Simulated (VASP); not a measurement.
Runs of VASP 6.6.1 on Au. The structure is that of space group Fm-3m (No. 225), or close to it. The cells are those of the table. 

```tsv
task	level	potentials or basis	spin	cell	cutoff (eV)	gap on the mesh (eV)	pressure (GPa)
electric field gradients	PBE	VASP PAW PBE potentials, release 64 (Au)	non-collinear, zero start, SOC	a = 2.939 Å, angles 60.0°, 1 atom	400	-	-1.2
single point	LDA	VASP PAW LDA potentials, release 64 (Au)	off	a = 2.939 Å, angles 60.0°, 1 atom	500	none	(a)
single point	PBE	VASP PAW PBE potentials, release 64 (Au)	off	a = 2.939 Å, angles 60.0°, 1 atom	500	none	-0.2
single point	PBE	VASP PAW PBE potentials, release 64 (Au)	off	a = 2.961 Å, angles 59.0°, 1 atom	500	none	-0.1
```

Alike in all rows: k mesh 14 × 14 × 14; smearing fermi-dirac 0.03 eV.

Question: Estimate the missing entries.

Answer: (a) -12.0.

Caveats: spin-orbit coupling is left out, which moves the levels of the heavy elements (at least some runs); the cell stands under tension (at least some runs).

A k mesh can miss the band edges, and rows without SOC leave out spin-orbit coupling on Au.

A gap of «none» marks levels without a gap at the run's occupations.

Time and hardware: 4 timed runs behind this took 12 to 95 s of wall time each, on one MPI rank of Intel Xeon (Emerald Rapids) or Intel Xeon 8481C. For example: LDA single point, 12 s; PBE single point (2 runs), 12 to 46 s each. The times give a sense of scale, and aren't a controlled comparison. The hosts were shared, so the times are rough.
